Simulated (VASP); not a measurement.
Runs of VASP 6.6.1 on Ca3ZrN3. The structure is that of space group Pm-3m (No. 221), or close to it. The cells are those of the table. 

```csv
task,cell,k mesh,cutoff (eV),smearing,gap on the mesh (eV),pressure (GPa)
single point,"a = 4.795 Å, 7 atoms",4 × 4 × 4,520,gaussian 0.2 eV,none,0.5
single point,"a = 4.795 Å, 7 atoms",6 × 6 × 6,520,gaussian 0.1 eV,none,0.4
relaxation of cell and atoms,"relaxed from a = 4.948 Å, 7 atoms",3 × 3 × 3,600,gaussian 0.15 eV,none,0.0
single point,"a = 4.801 Å, 7 atoms",3 × 3 × 3,520,gaussian 0.15 eV,none,(a)
```

Alike in all rows: level PBE; potentials or basis VASP PAW PBE potentials, release 64 (Ca_sv, Zr_sv, N); no spin polarisation.

Fill in the values left out.

(a) 0.2.

Caveats: some runs use coarse meshes; an odd number of electrons without spin polarisation forces a metal; a magnetic or distorted state may lie lower.

A k mesh can miss the band edges, and the runs leave out spin-orbit coupling on Zr.

A gap of «none» marks levels without a gap at the run's occupations.

Wall times with 7 atoms in the input: PBE single point (3 runs), 15 to 48 s each; PBE cell relaxation, 46 s. They ran on one MPI rank of AMD EPYC 9R45 (Zen 5). Launch command: `mpirun -np 1 vasp_std > vasp.out`. The times give a sense of scale, and aren't a controlled comparison. The hosts were shared with other jobs, which can slow a run.
